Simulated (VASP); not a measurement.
# Gd (Im-3m) in VASP: a series of runs

The runs below take Gd through single point, relaxation of cell and atoms, with LDA.

All numbers are computed with VASP 6.6.1; they aren't measurements. Logs are shortened: lines on timing, memory, paths and dates and some standing lists are left out, and cuts for length are marked.

## (1) The cell of the first run

Symmetry: Im-3m, No. 229, cubic system. The conventional cell has a = 3.870 Å, b = 3.870 Å, c = 3.870 Å, α = 90.00°, β = 90.00°, γ = 90.00°. Gd (site symmetry m-3m) has 14 Gd at 3.35 to 3.87 Å within 4.4 Å.

This isn't the form of Gd at room conditions, which is hcp.

## (2) Single point, LDA, collinear spin, ferromagnetic start

INCAR reads:

```
ALGO = Normal ; EDIFF = 1E-6
ENCUT = 600 ; GGA = CA
GGA_COMPAT = F ; ISIF = 2
ISMEAR = -1 ; ISPIN = 2
LASPH = T ; LCHARG = F
LMAXMIX = 6 ; LORBIT = 11
LREAL = F ; LWAVE = F
MAGMOM = 7 ; NBANDS = 19
NELM = 200 ; PREC = Accurate
SIGMA = 0.05
```

KPOINTS reads:

```
k-points
0
Gamma
  7 7 7
```

POSCAR reads:

```
Gd
1.0
   -1.9351777257      1.9351777257      1.9351777257
    1.9351777257     -1.9351777257      1.9351777257
    1.9351777257      1.9351777257     -1.9351777257
Gd
1
Direct
    0.0000000000      0.0000000000      0.0000000000
```

Potentials or basis: VASP PAW PBE potentials, release 64 (Gd).

On the command line:

```
$ cat potpaw_PBE.64/Gd/POTCAR > POTCAR
$ mpirun -np 1 vasp_std > vasp.out
```

OUTCAR:

```text
EDIFF = 1E-6
   ENCUT = 600
   GGA = CA
   ISIF = 2
   ISMEAR = -1
   ISPIN = 2
   LASPH = T
   LORBIT = 11
   LREAL = F
   NELM = 200
   PREC = Accurate

 ion  position               nearest neighbor table
   1  0.000  0.000  0.000-

  LATTYP: Found a body centered cubic cell.
 ALAT       =     3.8703554514

  Lattice vectors:

 A1 = (  -1.9351777257,   1.9351777257,   1.9351777257)
 A2 = (   1.9351777257,  -1.9351777257,   1.9351777257)
 A3 = (   1.9351777257,   1.9351777257,  -1.9351777257)

Analysis of symmetry for initial positions (statically):
=====================================================================
 Subroutine PRICEL returns:
 Original cell was already a primitive cell.

 Routine SETGRP: Setting up the symmetry group for a
 body centered cubic supercell.

 Subroutine GETGRP returns: Found 48 space group operations
 (whereof 48 operations were pure point group operations)
 out of a pool of 48 trial point group operations.

The static configuration has the point symmetry O_h .

Analysis of symmetry for dynamics (positions and initial velocities):
=====================================================================
 Subroutine PRICEL returns:
 Original cell was already a primitive cell.

 Routine SETGRP: Setting up the symmetry group for a
 body centered cubic supercell.

 Subroutine GETGRP returns: Found 48 space group operations
 (whereof 48 operations were pure point group operations)
 out of a pool of 48 trial point group operations.

The dynamic configuration has the point symmetry O_h .

Analysis of structural, dynamic, and magnetic symmetry:
=====================================================================
 Subroutine PRICEL returns:
 Original cell was already a primitive cell.

 Routine SETGRP: Setting up the symmetry group for a
 body centered cubic supercell.

 Subroutine GETGRP returns: Found 48 space group operations
 (whereof 48 operations were pure point group operations)
 out of a pool of 48 trial point group operations.

The overall configuration has the point symmetry O_h .

 Subroutine INISYM returns: Found 48 space group operations
 (whereof 48 operations are pure point group operations),
 and found     1 'primitive' translations

----------------------------------------------------------------------------------------

                                     Primitive cell

  volume of cell :      28.9883

  direct lattice vectors                    reciprocal lattice vectors
    -1.935177726  1.935177726  1.935177726     0.000000000  0.258374202  0.258374202
     1.935177726 -1.935177726  1.935177726     0.258374202  0.000000000  0.258374202
     1.935177726  1.935177726 -1.935177726     0.258374202  0.258374202  0.000000000

  length of vectors
     3.351826143  3.351826143  3.351826143     0.365396300  0.365396300  0.365396300

  position of ions in fractional coordinates (direct lattice)
     0.000000000  0.000000000  0.000000000

  ion indices of the primitive-cell ions
   primitive index   ion index
                 1           1

----------------------------------------------------------------------------------------

 KPOINTS: k-points

Automatic generation of k-mesh.
 Grid dimensions read from file:
 generate k-points for:    7    7    7

 Generating k-lattice:

  Cartesian coordinates                     Fractional coordinates (reciprocal lattice)
     0.000000000  0.036910600  0.036910600     0.142857143  0.000000000  0.000000000
     0.036910600  0.000000000  0.036910600     0.000000000  0.142857143  0.000000000
     0.036910600  0.036910600  0.000000000     0.000000000  0.000000000  0.142857143

  Length of vectors
     0.052199471  0.052199471  0.052199471

  Shift w.r.t. Gamma in fractional coordinates (k-lattice)
     0.000000000  0.000000000  0.000000000

 Subroutine IBZKPT returns following result:
 ===========================================

 Found     20 irreducible k-points:

 Following reciprocal coordinates:
            Coordinates               Weight
  0.000000  0.000000  0.000000      1.000000
  0.142857  0.000000  0.000000     12.000000
  0.285714  0.000000  0.000000     12.000000
  0.428571  0.000000  0.000000     12.000000
  0.142857  0.142857  0.000000     24.000000
  0.285714  0.142857  0.000000     48.000000
[... 12 lines left out ...]
 -0.428571 -0.428571  0.285714      8.000000
 -0.428571  0.428571  0.428571      6.000000
   k-points           NKPTS =     20   k-points in BZ     NKDIM =     20   number of bands    NBANDS=     19
   number of dos      NEDOS =    301   number of ions     NIONS =      1
   total plane-waves  NPLWV =  21952
   dimension x,y,z NGX =    28 NGY =   28 NGZ =   28
   dimension x,y,z NGXF=    56 NGYF=   56 NGZF=   56
   ions per type =               1
   NGX,Y,Z   is equivalent  to a cutoff of  13.89, 13.89, 13.89 a.u.
   NGXF,Y,Z  is equivalent  to a cutoff of  27.78, 27.78, 27.78 a.u.
 SYSTEM =  unknown system
   PREC   = accura    normal or accurate (medium, high low for compatibility)
   ISTART =      0    job   : 0-new  1-cont  2-samecut
   ICHARG =      2    charge: 1-file 2-atom 10-const
   ISPIN  =      2    spin polarized calculation?
   LNONCOLLINEAR =      F non collinear calculations
   LSORBIT =      F    spin-orbit coupling
   LASPH  =      T    aspherical Exc in radial PAW
   ENCUT  =  600.0 eV  44.10 Ry    6.64 a.u.   6.69  6.69  6.69*2*pi/ulx,y,z
   NELM   =    200;   NELMIN=  2; NELMDL= -5     # of ELM steps
   EDIFF  = 0.1E-05   stopping-criterion for ELM
   LREAL  =      F    real-space projection
   EDIFFG = 0.1E-04   stopping-criterion for IOM
   NSW    =      0    number of steps for IOM
   IBRION =     -1    ionic relax: 0-MD 1-quasi-New 2-CG
   NFREE  =      0    steps in history (QN), initial steepest desc. (CG)
   ISIF   =      2    stress and relaxation
   ISYM   =      2    0-nonsym 1-usesym 2-fastsym
   POTIM  = 0.5000    time-step for ionic-motion
   TEBEG  =    0.0;   TEEND  =   0.0 temperature during run
   PSTRESS=    0.0 pullay stress
   NELECT =      18.0000    total number of electrons
   NUPDOWN=      -1.0000    fix difference up-down
   EMIN   =  10.00;   EMAX   =-10.00  energy-range for DOS
   EFERMI =   0.00;   METHOD = LEGACY
   ISMEAR =    -1;   SIGMA  =   0.05  broadening in eV -4-tet -1-fermi 0-gaus
   EFERMI_NEDOS =   21; number of points for ismear=-14 and -15
   IALGO  =     38    algorithm
   IMIX   =      4    mixing-type and parameters
     AMIX     =   0.40;   BMIX     =  1.00
     AMIX_MAG =   1.60;   BMIX_MAG =  1.00
  volume/ion in A,a.u.               =      28.99       195.62
  Fermi-wavevector in a.u.,A,eV,Ry     =   1.396663  2.639309 26.540425  1.950666
  Thomas-Fermi vector in A             =   2.519995
   LORBIT       =     11    0 simple, 1 ext, 2 COOP (PROOUT), +10 PAW based schemes
   GGA     = CA    functional components
   LHFCALC =     F    Hartree Fock is set to
   AEXX    =    0.0000 exact exchange contribution
   IVDW    =     0    specifies the selected vdW correction
   LEPSILON=     F    determine dielectric tensor
   LRPA    =     F    only Hartree local field effects (RPA)
 spin polarized calculation
  energy-cutoff  :      600.00
  volume of cell :       28.99
 maximum number of plane-waves:       976
   NGX = 13   NGY = 13   NGZ = 13

 number of electron      18.0000006 magnetization       7.4447479

 Free energy of the ion-electron system (eV)
  ---------------------------------------------------
  ext. energy  EPLUGINS =         0.00000000
  ---------------------------------------------------
  free energy    TOTEN  =       -11.60874611 eV

  energy without entropy =      -11.59268445  energy(sigma->0) =      -11.60071528

 E-fermi :   3.3819     XC(G=0): -10.8557

 val. band max:        3.3808490918   @ k =  -0.2857   0.2857   0.1429
 cond. band min:       3.4348442694   @ k =  -0.4286  -0.4286   0.1429
 fundamental gap:      0.0539951776
 Fermi energy:         3.3818571333

 spin component 1

 k-point     1 :       0.0000    0.0000    0.0000
  band No.  band energies     occupation
      1     -41.2876      1.00000
      2     -18.3386      1.00000
      3     -18.3386      1.00000
      4     -18.3386      1.00000
      5      -1.7714      1.00000
      6      -1.0427      1.00000
[... 11 lines left out ...]
     18      14.5366      0.00000
     19      14.5366      0.00000

 k-point     2 :       0.1429    0.0000    0.0000
  band No.  band energies     occupation
      1     -41.2644      1.00000
      2     -18.5617      1.00000
      3     -18.4060      1.00000
      4     -18.3405      1.00000
      5      -1.1137      1.00000
      6      -1.0333      1.00000
[... 388 lines left out ...]
 k-point    20 :      -0.4286    0.4286    0.4286
  band No.  band energies     occupation
      1     -41.0820      1.00000
      2     -19.0904      1.00000
      3     -19.0491      1.00000
      4     -19.0491      1.00000
      5      -1.0662      1.00000
      6      -0.9747      1.00000
[... 11 lines left out ...]
     18      12.4064      0.00000
     19      12.4064      0.00000
 Fermi energy:         3.3818571333

 spin component 2

 k-point     1 :       0.0000    0.0000    0.0000
  band No.  band energies     occupation
      1     -38.3822      1.00000
      2     -16.0688      1.00000
      3     -16.0688      1.00000
      4     -16.0688      1.00000
      5      -1.0276      1.00000
      6       3.6681      0.00325
[... 11 lines left out ...]
     18      15.3702      0.00000
     19      15.3702      0.00000

 k-point     2 :       0.1429    0.0000    0.0000
  band No.  band energies     occupation
      1     -38.3540      1.00000
      2     -16.3388      1.00000
      3     -16.1477      1.00000
      4     -16.0719      1.00000
      5      -0.3321      1.00000
      6       3.6158      0.00921
[... 388 lines left out ...]
 k-point    20 :      -0.4286    0.4286    0.4286
  band No.  band energies     occupation
      1     -38.1332      1.00000
      2     -16.9507      1.00000
      3     -16.8989      1.00000
      4     -16.8989      1.00000
      5       1.9254      1.00000
      6       2.0604      1.00000
[... 11 lines left out ...]
     18      13.6594      0.00000
     19      13.6594      0.00000

------------------------ aborting loop because EDIFF is reached ----------------------------------------

  FORCE on cell =-STRESS in cart. coord.  units (eV):
  Direction    XX          YY          ZZ          XY          YZ          ZX
  --------------------------------------------------------------------------------------
  -------------------------------------------------------------------------------------
  Total        0.0474177      0.0474177      0.0474177      0.0000000      0.0000000      0.0000000
  in kB        2.6207665      2.6207665      2.6207665      0.0000000      0.0000000      0.0000000
  external PRESSURE =       2.6207665 kB  Pullay stress =       0.0000000 kB

 VOLUME and BASIS-vectors are now :
 -----------------------------------------------------------------------------
  energy-cutoff  :      600.00
  volume of cell :       28.99
      direct lattice vectors                 reciprocal lattice vectors
    -1.935177726  1.935177726  1.935177726     0.000000000  0.258374202  0.258374202
     1.935177726 -1.935177726  1.935177726     0.258374202  0.000000000  0.258374202
     1.935177726  1.935177726 -1.935177726     0.258374202  0.258374202  0.000000000

 POSITION                                       TOTAL-FORCE (eV/Angst)
 -----------------------------------------------------------------------------------
      0.00000      0.00000      0.00000         0.000000     -0.000000      0.000000
 -----------------------------------------------------------------------------------
    total drift:                               -0.000000     -0.000000     -0.000000

  FREE ENERGIE OF THE ION-ELECTRON SYSTEM (eV)
  ---------------------------------------------------
  free  energy   TOTEN  =       -11.6087461087 eV

  energy  without entropy=      -11.5926844516  energy(sigma->0) =      -11.60071528

 total charge

# of ion       s       p       d       f       tot
--------------------------------------------------
    1        2.077   5.516   0.659   7.017  15.268

 magnetization (x)

# of ion       s       p       d       f       tot
--------------------------------------------------
    1        0.003  -0.037   0.228   6.755   6.949
```

Run time: 50 s. Hardware: 1 thread of Intel Xeon (Emerald Rapids), shared host; peak memory 0.17 GiB.

What came out:

* Free energy: -11.6087 eV
* Pressure: 0.3 GPa
* Net moment: 7.44 μB per cell
* Site moments: Gd +6.95 μB
* Valence electrons inside the program's atomic spheres: Gd 15.27

Caveat: the PAW data sets were made with another functional, which shifts forces and pressure a little; spin-orbit coupling is left out, which moves the levels of the heavy elements; semilocal functionals describe open f shells poorly, which spoils levels, moments and volumes. The state reached can hang on the start; a lower one may exist.

## (3) Relaxation of cell and atoms, LDA, collinear spin, ferromagnetic start

This run uses another cell than the first one, of 33.22 Å³/atom.

INCAR reads:

```
SYSTEM = Gd
ALGO = Normal ; EDIFF = 1E-7
EDIFFG = -0.02 ; ENCUT = 600
GGA = CA ; GGA_COMPAT = .False.
IBRION = 2 ; ISIF = 3
ISMEAR = -1 ; ISPIN = 2
LASPH = .True. ; LCHARG = .False.
LMAXMIX = 6 ; LORBIT = 11
LREAL = .False. ; LWAVE = .False.
MAGMOM = 7 ; NELM = 200
NELMIN = 4 ; NSW = 50
PREC = Accurate ; SIGMA = 0.05
```

KPOINTS reads:

```
k-points
0
Gamma
  7 7 7
  0 0 0
```

POSCAR reads:

```
Gd
1.0
   -2.0250000000      2.0250000000      2.0250000000
    2.0250000000     -2.0250000000      2.0250000000
    2.0250000000      2.0250000000     -2.0250000000
Gd
1
Direct
    0.0000000000      0.0000000000      0.0000000000
```

Potentials or basis: VASP PAW PBE potentials, release 64 (Gd).

On the command line:

```
$ cat potpaw_PBE.64/Gd/POTCAR > POTCAR
$ mpirun -np 1 vasp_std > vasp.out
```

Run time: 2.8 min. Hardware: 1 thread of Intel Xeon 8481C, shared host; peak memory 0.18 GiB.

Results (log left out):

```
Free energy                                           : -11.6107 eV
Relaxed volume                                        : 29.06 Å³/atom
Relaxed cell                                          : a = 3.355 Å, b = 3.355 Å, c = 3.355 Å, α = 109.47°, β = 109.47°, γ = 109.47°
Space group after relaxing (to 0.1 Å)                 : Im-3m (No. 229)
Energy gained by relaxing                             : 61.3 meV/atom
Ionic steps                                           : 3
Pressure after relaxing                               : 0.1 GPa
Net moment                                            : 7.45 μB per cell
Site moments                                          : Gd +6.95 μB
Valence electrons inside the program's atomic spheres : Gd 15.27
```

The path:
| step | energy change (eV) | largest force (eV/Å) | pressure (GPa) | volume (Å³) |
| --- | --- | --- | --- | --- |
| 1 | 0.0000 | 0.0000 | -4.14 | 33.22 |
| 2 | -0.0611 | 0.0000 | -0.30 | 29.26 |
| 3 | -0.0613 | 0.0000 | 0.06 | 29.06 |

Final structure:
```yaml
crystal:
  lattice:
    - [-1.93684, 1.93684, 1.93684]
    - [1.93684, -1.93684, 1.93684]
    - [1.93684, 1.93684, -1.93684]
  atoms:
    - { symbol: Gd, position: [0.00000, 0.00000, 0.00000] }
```

Levels at points of the mesh, in eV from the Fermi level:
Spin up:
| k point | band 10 | band 11 | band 12 | band 13 | band 14 | band 15 | band 16 | band 17 |
| --- | --- | --- | --- | --- | --- | --- | --- | --- |
| (0.00, 0.00, 0.00) | -4.24 | -4.24 | -4.19 | 1.38 | 1.38 | 1.38 | 3.92 | 3.92 |
Spin down:
| k point | band 3 | band 4 | band 5 | band 6 | band 7 | band 8 |
| --- | --- | --- | --- | --- | --- | --- |
| (0.00, 0.00, 0.00) | -19.46 | -19.46 | -4.41 | 0.29 | 0.29 | 0.29 |

Caveat: the PAW data sets were made with another functional, which shifts forces and pressure a little; spin-orbit coupling is left out, which moves the levels of the heavy elements; semilocal functionals describe open f shells poorly, which spoils levels, moments and volumes.

## (4) Single point, LDA, collinear spin, ferromagnetic start

This run uses another cell than the first one, of 21.63 Å³/atom.

INCAR reads:

```
ALGO = Normal
EDIFF = 1E-6
ENCUT = 600
GGA = CA
GGA_COMPAT = False
ISIF = 2
ISMEAR = -1
ISPIN = 2
LASPH = True
LCHARG = False
LMAXMIX = 6
LORBIT = 11
LREAL = False
LWAVE = False
MAGMOM = 7
NBANDS = 19
NELM = 200
PREC = Accurate
SIGMA = 0.05
```

KPOINTS reads:

```
k-points
0
Gamma
  7 7 7
```

POSCAR reads:

```
Gd
1.0
   -1.7552063113      1.7552063113      1.7552063113
    1.7552063113     -1.7552063113      1.7552063113
    1.7552063113      1.7552063113     -1.7552063113
Gd
1
Direct
    0.0000000000      0.0000000000      0.0000000000
```

On the command line:

```
$ cat potpaw_PBE.64/Gd/POTCAR > POTCAR
$ mpirun -np 1 vasp_std > vasp.out
```

Run time: 14 s. Hardware: 1 thread of Intel Xeon 8481C, shared host; peak memory 0.15 GiB.

It converged, with:

| Property | Result |
| --- | --- |
| Free energy | -11.2353 eV |
| Pressure | 19.9 GPa |
| Net moment | 7.42 μB per cell |
| Site moments | Gd +6.97 μB |
| Valence electrons inside the program's atomic spheres | Gd 15.49 |

Levels at points of the mesh, in eV from the Fermi level:
Spin up:
| k point | band 10 | band 11 | band 12 | band 13 | band 14 | band 15 | band 16 | band 17 |
| --- | --- | --- | --- | --- | --- | --- | --- | --- |
| (0.00, 0.00, 0.00) | -3.73 | -3.73 | -3.62 | 1.62 | 1.62 | 1.62 | 4.96 | 4.96 |
Spin down:
```
           k point  band 2  band 3  band 4  band 5  band 6  band 7  band 8  band 9
(0.00, 0.00, 0.00)  -18.46  -18.46  -18.46   -4.17    0.47    0.47    0.47    1.19
```

Caveat: the k points lie up to 0.36 Å⁻¹ apart; the PAW data sets were made with another functional, which shifts forces and pressure a little; spin-orbit coupling is left out, which moves the levels of the heavy elements; semilocal functionals describe open f shells poorly, which spoils levels, moments and volumes.

## (5) The runs side by side

| task | cell | gap on the mesh (eV) | pressure (GPa) | moment (μB) |
| --- | --- | --- | --- | --- |
| single point | a = 3.352 Å, angles 109.5°, 1 atom | none | 0.3 | 7.44 |
| relaxation of cell and atoms | relaxed from a = 3.507 Å, angles 109.5°, 1 atom | none | 0.1 | 7.45 |
| single point | a = 3.040 Å, angles 109.5°, 1 atom | none | 19.9 | 7.42 |

Alike in all rows: level LDA; potentials or basis VASP PAW PBE potentials, release 64 (Gd); spin collinear, ferromagnetic start; k mesh 7 × 7 × 7; cutoff (eV) 600; smearing fermi-dirac 0.05 eV.

Caveats: some runs use coarse meshes; the PAW data sets were made with another functional, which shifts forces and pressure a little; spin-orbit coupling is left out, which moves the levels of the heavy elements; semilocal functionals describe open f shells poorly, which spoils levels, moments and volumes.

Total energies depend on the potentials used, so only differences within one code and one set of settings carry meaning.

The gap in the log of VASP goes by the Fermi energy; the results here count the filled bands.